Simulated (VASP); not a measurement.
# Ag (I4/mmm) in VASP: single point with PBEsol

Aim: the single point of Ag with PBEsol.

Program: VASP 6.6.1. These are calculated values, not measurements. Logs are shortened: lines on timing, memory, paths and dates and some standing lists are left out, and cuts for length are marked.

## (1) The cell of the first run

The structure is tetragonal, space group I4/mmm (No. 139). The conventional cell has a = 3.349 Å, b = 3.349 Å, c = 3.000 Å, α = 90.00°, β = 90.00°, γ = 90.00°. Within 3.7 Å of Ag (site symmetry 4/mmm) lie 14 Ag at 2.80 to 3.35 Å.

## (2) Single point, PBEsol

File INCAR:

```
ALGO     = Fast           # electronic algorithm
EDIFF    = 1E-6           # SCF threshold, eV
ENCUT    = 520            # plane-wave cutoff, eV
GGA      = PS             # functional
ISIF     = 2              # what is computed and relaxed
ISMEAR   = 0              # smearing method
LASPH    = T              # aspherical terms in the spheres
LCHARG   = T              # write CHGCAR
LELF     = T              # ELF
LREAL    = F              # projectors in reciprocal space
LVHAR    = T            
LWAVE    = F              # write WAVECAR
NBANDS   = 12             # bands
NELM     = 100            # most SCF steps
PREC     = Accurate       # precision mode
SIGMA    = 0.1            # smearing width, eV
```

File KPOINTS:

```
k-points
0
Gamma
  10 10 10
```

File POSCAR:

```
Ag
1.0
   -1.6747186844      1.6747186844      1.5002383056
    1.6747186844     -1.6747186844      1.5002383056
    1.6747186844      1.6747186844     -1.5002383056
Ag
1
Direct
    0.0000000000      0.0000000000      0.0000000000
```

Potentials or basis: VASP PAW PBE potentials, release 64 (Ag).

Command:

```sh
$ cat potpaw_PBE.64/Ag/POTCAR > POTCAR
$ mpirun -np 1 vasp_std > vasp.out
```

OUTCAR:

```text
EDIFF = 1E-6
   ENCUT = 520
   GGA = PS
   ISIF = 2
   ISMEAR = 0
   LASPH = T
   LREAL = F
   NELM = 100
   PREC = Accurate

 ion  position               nearest neighbor table
   1  0.000  0.000  0.000-

  LATTYP: Found a body centered tetragonal cell.
 ALAT       =     3.3494373688
 C/A-ratio  =     0.8958151119

  Lattice vectors:

 A1 = (  -1.6747186844,   1.6747186844,   1.5002383056)
 A2 = (   1.6747186844,  -1.6747186844,   1.5002383056)
 A3 = (   1.6747186844,   1.6747186844,  -1.5002383056)

Analysis of symmetry for initial positions (statically):
=====================================================================
 Subroutine PRICEL returns:
 Original cell was already a primitive cell.

 Routine SETGRP: Setting up the symmetry group for a
 body centered tetragonal supercell.

 Subroutine GETGRP returns: Found 16 space group operations
 (whereof 16 operations were pure point group operations)
 out of a pool of 16 trial point group operations.

The static configuration has the point symmetry D_4h.

Analysis of symmetry for dynamics (positions and initial velocities):
=====================================================================
 Subroutine PRICEL returns:
 Original cell was already a primitive cell.

 Routine SETGRP: Setting up the symmetry group for a
 body centered tetragonal supercell.

 Subroutine GETGRP returns: Found 16 space group operations
 (whereof 16 operations were pure point group operations)
 out of a pool of 16 trial point group operations.

The dynamic configuration has the point symmetry D_4h.

 Subroutine INISYM returns: Found 16 space group operations
 (whereof 16 operations are pure point group operations),
 and found     1 'primitive' translations

----------------------------------------------------------------------------------------

                                     Primitive cell

  volume of cell :      16.8308

  direct lattice vectors                    reciprocal lattice vectors
    -1.674718684  1.674718684  1.500238306     0.000000000  0.298557605  0.333280385
     1.674718684 -1.674718684  1.500238306     0.298557605  0.000000000  0.333280385
     1.674718684  1.674718684 -1.500238306     0.298557605  0.298557605  0.000000000

  length of vectors
     2.803583478  2.803583478  2.803583478     0.447451068  0.447451068  0.422224215

  position of ions in fractional coordinates (direct lattice)
     0.000000000  0.000000000  0.000000000

  ion indices of the primitive-cell ions
   primitive index   ion index
[... 77 lines left out ...]
   IBRION =     -1    ionic relax: 0-MD 1-quasi-New 2-CG
   NFREE  =      0    steps in history (QN), initial steepest desc. (CG)
   ISIF   =      2    stress and relaxation
   ISYM   =      2    0-nonsym 1-usesym 2-fastsym
   POTIM  = 0.5000    time-step for ionic-motion
   TEBEG  =    0.0;   TEEND  =   0.0 temperature during run
   PSTRESS=    0.0 pullay stress
   NELECT =      11.0000    total number of electrons
   NUPDOWN=      -1.0000    fix difference up-down
   EMIN   =  10.00;   EMAX   =-10.00  energy-range for DOS
   EFERMI =   0.00;   METHOD = LEGACY
   ISMEAR =     0;   SIGMA  =   0.10  broadening in eV -4-tet -1-fermi 0-gaus
   EFERMI_NEDOS =   21; number of points for ismear=-14 and -15
   IALGO  =     68    algorithm
   IMIX   =      4    mixing-type and parameters
     AMIX     =   0.40;   BMIX     =  1.00
     AMIX_MAG =   1.60;   BMIX_MAG =  1.00
  volume/ion in A,a.u.               =      16.83       113.58
  Fermi-wavevector in a.u.,A,eV,Ry     =   1.420707  2.684746 27.462098  2.018407
  Thomas-Fermi vector in A             =   2.541594
   LORBIT       =      0    0 simple, 1 ext, 2 COOP (PROOUT), +10 PAW based schemes
   GGA     = PS    functional components
   LHFCALC =     F    Hartree Fock is set to
   AEXX    =    0.0000 exact exchange contribution
   IVDW    =     0    specifies the selected vdW correction
   LEPSILON=     F    determine dielectric tensor
   LRPA    =     F    only Hartree local field effects (RPA)
 non-spin polarized calculation
 RMM-DIIS sequential band-by-band and
 Gauss-broadening in eV      SIGMA  =   0.10
  energy-cutoff  :      520.00
  volume of cell :       16.83
 maximum number of plane-waves:       465
 NGX is ok and might be reduce to    24
   NGX = 11   NGY = 11   NGZ = 11

 number of electron      11.0000001 magnetization

 Free energy of the ion-electron system (eV)
  ---------------------------------------------------
  ext. energy  EPLUGINS =         0.00000000
  ---------------------------------------------------
  free energy    TOTEN  =        -3.25696017 eV

  energy without entropy =       -3.25416159  energy(sigma->0) =       -3.25556088

 E-fermi :   8.4306     XC(G=0): -12.4869

 val. band max:        8.4082018389   @ k =   0.2000   0.2000   0.1000
 cond. band min:       8.4824035670   @ k =   0.5000   0.3000   0.0000
 fundamental gap:      0.0742017281
 Fermi energy:         8.4305781200

 k-point     1 :       0.0000    0.0000    0.0000
  band No.  band energies     occupation
      1       0.4930      2.00000
      2       3.1508      2.00000
      3       3.7158      2.00000
      4       3.7158      2.00000
      5       4.4522      2.00000
      6       5.1052      2.00000
      7      25.6452      0.00000
      8      25.6452      0.00000
      9      27.9314      0.00000
     10      32.1474      0.00000
     11      32.1475      0.00000
     12      32.4698      0.00000
[... 331 lines left out ...]
 k-point    24 :       0.4000    0.3000    0.0000
  band No.  band energies     occupation
      1       2.6072      2.00000
      2       3.2278      2.00000
      3       3.6505      2.00000
      4       4.8553      2.00000
      5       5.0047      2.00000
      6      11.0998      0.00000
      7      14.0099      0.00000
      8      15.5946      0.00000
      9      23.0780      0.00000
     10      28.8427      0.00000
     11      30.9502      0.00000
     12      37.5488      0.00000

 [... further k-points ...]
[... 5 lines left out ...]
  --------------------------------------------------------------------------------------
  -------------------------------------------------------------------------------------
  Total        0.0181047      0.0181047     -0.0539159      0.0000000     -0.0000000      0.0000000
  in kB        1.7234433      1.7234433     -5.1324373      0.0000000     -0.0000000      0.0000000
  external PRESSURE =      -0.5618503 kB  Pullay stress =       0.0000000 kB

 VOLUME and BASIS-vectors are now :
 -----------------------------------------------------------------------------
  energy-cutoff  :      520.00
  volume of cell :       16.83
      direct lattice vectors                 reciprocal lattice vectors
    -1.674718684  1.674718684  1.500238306     0.000000000  0.298557605  0.333280385
     1.674718684 -1.674718684  1.500238306     0.298557605  0.000000000  0.333280385
     1.674718684  1.674718684 -1.500238306     0.298557605  0.298557605  0.000000000

 POSITION                                       TOTAL-FORCE (eV/Angst)
 -----------------------------------------------------------------------------------
      0.00000      0.00000      0.00000        -0.000000      0.000000      0.000000
 -----------------------------------------------------------------------------------
    total drift:                               -0.000000      0.000000      0.000000

  FREE ENERGIE OF THE ION-ELECTRON SYSTEM (eV)
  ---------------------------------------------------
  free  energy   TOTEN  =        -3.2569601738 eV

  energy  without entropy=       -3.2541615925  energy(sigma->0) =       -3.25556088
```

OSZICAR:

```text
N       E                     dE             d eps       ncg     rms          rms(c)
DAV:   1     0.522868628272E+02    0.52287E+02   -0.54790E+03  2464   0.828E+02
DAV:   2    -0.271061730516E+01   -0.54997E+02   -0.51764E+02  2892   0.195E+02
DAV:   3    -0.361165315030E+01   -0.90104E+00   -0.90035E+00  2832   0.261E+01
DAV:   4    -0.361426898648E+01   -0.26158E-02   -0.26158E-02  2768   0.151E+00
DAV:   5    -0.361428815658E+01   -0.19170E-04   -0.19170E-04  2812   0.115E-01    0.575E+00
RMM:   6    -0.327035119617E+01    0.34394E+00   -0.52474E-01  2478   0.653E+00    0.347E+00
RMM:   7    -0.326117065795E+01    0.91805E-02   -0.95939E-03  2743   0.111E+00    0.203E+00
RMM:   8    -0.325696466854E+01    0.42060E-02   -0.72300E-04  2859   0.279E-01    0.186E-01
RMM:   9    -0.325696046211E+01    0.42064E-05   -0.96674E-05  2938   0.821E-02    0.491E-02
RMM:  10    -0.325695969507E+01    0.76704E-06   -0.18669E-05  2928   0.331E-02    0.211E-02
RMM:  11    -0.325696017376E+01   -0.47870E-06   -0.50680E-06  2501   0.138E-02
   1 F= -.32569602E+01 E0= -.32555609E+01  d E =-.279858E-02
```

Run time: 13 s. Hardware: 1 thread of Intel Xeon Platinum 8259CL at 2.50GHz (Skylake/Cascade Lake), shared host; peak memory 0.15 GiB.

Results:

```yaml
Free_energy: -3.2570 eV
Pressure: -0.1 GPa
```

Stress tensor (GPa, compression positive):
```
 0.17  0.00  0.00
 0.00  0.17  0.00
 0.00  0.00 -0.51
```

Caveat: the PAW data sets were made with another functional, which shifts forces and pressure a little.
